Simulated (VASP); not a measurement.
# SnO2 (R3m) in VASP: a series of runs, part 2 of 2

VASP 6.6.1.

**3. Single point, LDA (11.39 Å³/atom)**

The input, INCAR:

```
SYSTEM = SnO2
ALGO = Normal ; EDIFF = 1E-7
ENCUT = 520 ; ISIF = 2
ISMEAR = 0 ; LASPH = .True.
LCHARG = .False. ; LREAL = .False.
LWAVE = .False. ; NBANDS = 64
NELM = 60 ; PREC = Accurate
SIGMA = 0.05
```

The input, KPOINTS:

```
k-points
0
Gamma
  6 6 6
  0 0 0
```

The input, POSCAR:

```
SnO2
1.0
    3.2365926069      1.8686476129      3.7678253401
   -3.2365926069      1.8686476129      3.7678253401
    0.0000000000     -3.7372952257      3.7678253402
Sn O
4 8
Direct
    0.8645353782      0.8645353782      0.8645353782
    0.3648691645      0.3648691645      0.8648751974
    0.3648691645      0.8648751974      0.3648691645
    0.8648751974      0.3648691645      0.3648691645
    0.1199116729      0.6196051221      0.6196051221
    0.6196051221      0.1199116729      0.6196051221
    0.6196051221      0.6196051221      0.1199116729
    0.6099370359      0.6099370359      0.6099370359
    0.1198492242      0.1198492242      0.1198492242
    0.1096932183      0.1096932183      0.6100024814
    0.1096932183      0.6100024814      0.1096932183
    0.6100024814      0.1096932183      0.1096932183
```

Potentials or basis: VASP PAW LDA potentials, release 64 (Sn_d, O).

Command:

```sh
$ cat potpaw_LDA.64/Sn_d/POTCAR potpaw_LDA.64/O/POTCAR > POTCAR
$ mpirun -np 1 vasp_std > vasp.out
```

OUTCAR:

```text
SYSTEM = SnO2
   EDIFF = 1E-7
   ENCUT = 520
   ISIF = 2
   ISMEAR = 0
   LASPH = .True.
   LREAL = .False.
   NELM = 60
   PREC = Accurate

 ion  position               nearest neighbor table
   1  0.865  0.865  0.865-   7 2.07   6 2.07   5 2.07  10 2.07  11 2.07  12 2.07   2 3.24   2 3.24
                             3 3.24   4 3.24   3 3.24   4 3.24
   2  0.365  0.365  0.865-   9 2.07  11 2.07  12 2.07   6 2.07   5 2.07   8 2.07   3 3.24   4 3.24
                             1 3.24   1 3.24   4 3.24   3 3.24
   3  0.365  0.865  0.365-   9 2.07  12 2.07  10 2.07   5 2.07   7 2.07   8 2.07   4 3.24   2 3.24
                             1 3.24   1 3.24   4 3.24   2 3.24
   4  0.865  0.365  0.365-   9 2.07  11 2.07  10 2.07   6 2.07   7 2.07   8 2.07   3 3.24   2 3.24
                             1 3.24   1 3.24   3 3.24   2 3.24
   5  0.120  0.620  0.620-   1 2.07   3 2.07   2 2.07
   6  0.620  0.120  0.620-   1 2.07   4 2.07   2 2.07
   7  0.620  0.620  0.120-   1 2.07   3 2.07   4 2.07
   8  0.610  0.610  0.610-   2 2.07   3 2.07   4 2.07
   9  0.120  0.120  0.120-   2 2.07   3 2.07   4 2.07
  10  0.110  0.110  0.610-   3 2.07   4 2.07   1 2.07
  11  0.110  0.610  0.110-   4 2.07   2 2.07   1 2.07
  12  0.610  0.110  0.110-   3 2.07   2 2.07   1 2.07

  LATTYP: Found a trigonal (rhomboedric) cell.
 ALAT       =     5.3069655546
 COS(alpha) =     0.2561017559

  Lattice vectors:

 A1 = (   3.2365926069,   1.8686476129,   3.7678253401)
 A2 = (  -3.2365926069,   1.8686476129,   3.7678253401)
 A3 = (   0.0000000000,  -3.7372952257,   3.7678253402)

Analysis of symmetry for initial positions (statically):
=====================================================================
 Subroutine PRICEL returns:
 Original cell was already a primitive cell.

 Routine SETGRP: Setting up the symmetry group for a
 trigonal (rhombohedral) supercell.

 Subroutine GETGRP returns: Found  6 space group operations
 (whereof  6 operations were pure point group operations)
 out of a pool of 12 trial point group operations.

The static configuration has the point symmetry C_3v.

Analysis of symmetry for dynamics (positions and initial velocities):
=====================================================================
 Subroutine PRICEL returns:
 Original cell was already a primitive cell.

 Routine SETGRP: Setting up the symmetry group for a
 trigonal (rhombohedral) supercell.

 Subroutine GETGRP returns: Found  6 space group operations
 (whereof  6 operations were pure point group operations)
 out of a pool of 12 trial point group operations.

The dynamic configuration has the point symmetry C_3v.

 Subroutine INISYM returns: Found  6 space group operations
 (whereof  6 operations are pure point group operations),
 and found     1 'primitive' translations

----------------------------------------------------------------------------------------

                                     Primitive cell

  volume of cell :     136.7280

  direct lattice vectors                    reciprocal lattice vectors
     3.236592607  1.868647613  3.767825340     0.154483452  0.089191063  0.088468361
    -3.236592607  1.868647613  3.767825340    -0.154483452  0.089191063  0.088468361
     0.000000000 -3.737295226  3.767825340     0.000000000 -0.178382126  0.088468361

  length of vectors
     5.306965555  5.306965555  5.306965555     0.199115127  0.199115127  0.199115127
[... 87 lines left out ...]
   dimension x,y,z NGXF=    80 NGYF=   80 NGZF=   80
   ions per type =               4   8
   NGX,Y,Z   is equivalent  to a cutoff of  12.53, 12.53, 12.53 a.u.
   NGXF,Y,Z  is equivalent  to a cutoff of  25.06, 25.06, 25.06 a.u.
 SYSTEM =  SnO2
   PREC   = accura    normal or accurate (medium, high low for compatibility)
   ISTART =      0    job   : 0-new  1-cont  2-samecut
   ICHARG =      2    charge: 1-file 2-atom 10-const
   ISPIN  =      1    spin polarized calculation?
   LNONCOLLINEAR =      F non collinear calculations
   LSORBIT =      F    spin-orbit coupling
   LASPH  =      T    aspherical Exc in radial PAW
   ENCUT  =  520.0 eV  38.22 Ry    6.18 a.u.   9.87  9.87  9.87*2*pi/ulx,y,z
   NELM   =     60;   NELMIN=  2; NELMDL= -5     # of ELM steps
   EDIFF  = 0.1E-06   stopping-criterion for ELM
   LREAL  =      F    real-space projection
   EDIFFG = 0.1E-05   stopping-criterion for IOM
   NSW    =      0    number of steps for IOM
   IBRION =     -1    ionic relax: 0-MD 1-quasi-New 2-CG
   NFREE  =      0    steps in history (QN), initial steepest desc. (CG)
   ISIF   =      2    stress and relaxation
   ISYM   =      2    0-nonsym 1-usesym 2-fastsym
   POTIM  = 0.5000    time-step for ionic-motion
   TEBEG  =    0.0;   TEEND  =   0.0 temperature during run
   PSTRESS=    0.0 pullay stress
   NELECT =     104.0000    total number of electrons
   NUPDOWN=      -1.0000    fix difference up-down
   EMIN   =  10.00;   EMAX   =-10.00  energy-range for DOS
   EFERMI =   0.00;   METHOD = LEGACY
   ISMEAR =     0;   SIGMA  =   0.05  broadening in eV -4-tet -1-fermi 0-gaus
   EFERMI_NEDOS =   21; number of points for ismear=-14 and -15
   IALGO  =     38    algorithm
   IMIX   =      4    mixing-type and parameters
     AMIX     =   0.40;   BMIX     =  1.00
     AMIX_MAG =   1.60;   BMIX_MAG =  1.00
  volume/ion in A,a.u.               =      11.39        76.89
  Fermi-wavevector in a.u.,A,eV,Ry     =   1.494400  2.824006 30.384948  2.233231
  Thomas-Fermi vector in A             =   2.606677
   LORBIT       =      0    0 simple, 1 ext, 2 COOP (PROOUT), +10 PAW based schemes
   GGA     = CA    functional components
   LHFCALC =     F    Hartree Fock is set to
   AEXX    =    0.0000 exact exchange contribution
   IVDW    =     0    specifies the selected vdW correction
   LEPSILON=     F    determine dielectric tensor
   LRPA    =     F    only Hartree local field effects (RPA)
 non-spin polarized calculation
 Gauss-broadening in eV      SIGMA  =   0.05
  energy-cutoff  :      520.00
  volume of cell :      136.73
 maximum number of plane-waves:      3702
   NGX = 19   NGY = 19   NGZ = 19

 number of electron     104.0000010 magnetization

 Free energy of the ion-electron system (eV)
  ---------------------------------------------------
  ext. energy  EPLUGINS =         0.00000000
  ---------------------------------------------------
  free energy    TOTEN  =       -82.00718430 eV

  energy without entropy =      -82.00718430  energy(sigma->0) =      -82.00718430

 E-fermi :   6.7503     XC(G=0): -12.0605

 val. band max:        6.4775758144   @ k =   0.0000   0.0000   0.0000
 cond. band min:       8.0022279133   @ k =   0.0000   0.0000   0.0000
 fundamental gap:      1.5246520989
 Fermi energy:         6.7503233827

 k-point     1 :       0.0000    0.0000    0.0000
  band No.  band energies     occupation
      1     -14.4859      2.00000
      2     -14.4858      2.00000
      3     -14.4858      2.00000
      4     -14.0011      2.00000
      5     -13.5529      2.00000
      6     -13.5529      2.00000
[... 1597 lines left out ...]
     63      16.1254      0.00000
     64      16.5592      0.00000

 [... further k-points ...]

------------------------ aborting loop because EDIFF is reached ----------------------------------------

  FORCE on cell =-STRESS in cart. coord.  units (eV):
  Direction    XX          YY          ZZ          XY          YZ          ZX
  --------------------------------------------------------------------------------------
  -------------------------------------------------------------------------------------
  Total        6.7865279      6.7865279      6.5226606     -0.0000000     -0.0000000      0.0000000
  in kB       79.5244661     79.5244661     76.4324712     -0.0000000     -0.0000000      0.0000000
  external PRESSURE =      78.4938011 kB  Pullay stress =       0.0000000 kB

 VOLUME and BASIS-vectors are now :
 -----------------------------------------------------------------------------
  energy-cutoff  :      520.00
  volume of cell :      136.73
      direct lattice vectors                 reciprocal lattice vectors
     3.236592607  1.868647613  3.767825340     0.154483452  0.089191063  0.088468361
    -3.236592607  1.868647613  3.767825340    -0.154483452  0.089191063  0.088468361
     0.000000000 -3.737295226  3.767825340     0.000000000 -0.178382126  0.088468361

 POSITION                                       TOTAL-FORCE (eV/Angst)
 -----------------------------------------------------------------------------------
      0.00000      0.00000      9.77225         0.000000     -0.000000     -0.001062
      0.00000     -1.86867      6.00823         0.000000     -0.005066      0.000010
     -1.61832      0.93434      6.00823        -0.004388      0.002533      0.000010
      1.61832      0.93434      6.00823         0.004388      0.002533      0.000010
     -1.61730     -0.93375      5.12093         0.001044      0.000603     -0.765318
      1.61730     -0.93375      5.12093        -0.001044      0.000603     -0.765318
      0.00000      1.86750      5.12093         0.000000     -0.001205     -0.765318
      0.00000      0.00000      6.89441         0.000000      0.000000      0.768232
      0.00000      0.00000      1.35471         0.000000     -0.000000     -0.760150
      0.00000     -1.86980      3.12499         0.000000     -0.001043      0.762968
     -1.61930      0.93490      3.12499        -0.000903      0.000521      0.762968
      1.61930      0.93490      3.12499         0.000903      0.000521      0.762968
 -----------------------------------------------------------------------------------
    total drift:                               -0.000000     -0.000001     -0.000499

  FREE ENERGIE OF THE ION-ELECTRON SYSTEM (eV)
  ---------------------------------------------------
  free  energy   TOTEN  =       -82.0071842962 eV

  energy  without entropy=      -82.0071842962  energy(sigma->0) =      -82.00718430
```

It took 4.5 min on 1 thread of Intel Xeon 8481C, shared host; peak memory 0.32 GiB.

What came out:

* Free energy: -82.0072 eV
* Pressure: 7.8 GPa
* Largest force: 0.768 eV/Å
* Band gap on the k mesh: 1.52 eV

Forces in eV/Å, atoms in the order of the input:
```
Sn   0.000  0.000 -0.001
Sn   0.000 -0.005  0.000
Sn  -0.004  0.003  0.000
Sn   0.004  0.003  0.000
O    0.001  0.001 -0.765
O   -0.001  0.001 -0.765
O    0.000 -0.001 -0.765
O    0.000  0.000  0.768
O    0.000  0.000 -0.760
O    0.000 -0.001  0.763
O   -0.001  0.001  0.763
O    0.001  0.001  0.763
```

Levels at points of the mesh, in eV from the valence-band top:
```csv
k point,band 50,band 51,band 52,band 53,band 54,band 55
"(0.00, 0.00, 0.00)",-0.01,-0.01,0.00,1.52,4.71,4.71
"(0.50, 0.00, 0.00)",-0.22,-0.09,-0.09,4.23,4.23,5.81
"(0.50, 0.50, 0.00)",-0.59,-0.18,-0.18,4.87,4.87,5.78
"(0.50, 0.50, 0.50)",-1.30,-1.30,-1.30,4.15,5.77,5.77
```

Caveat: the cell stands under pressure; spin-orbit coupling is left out, which moves the levels of the heavy elements.
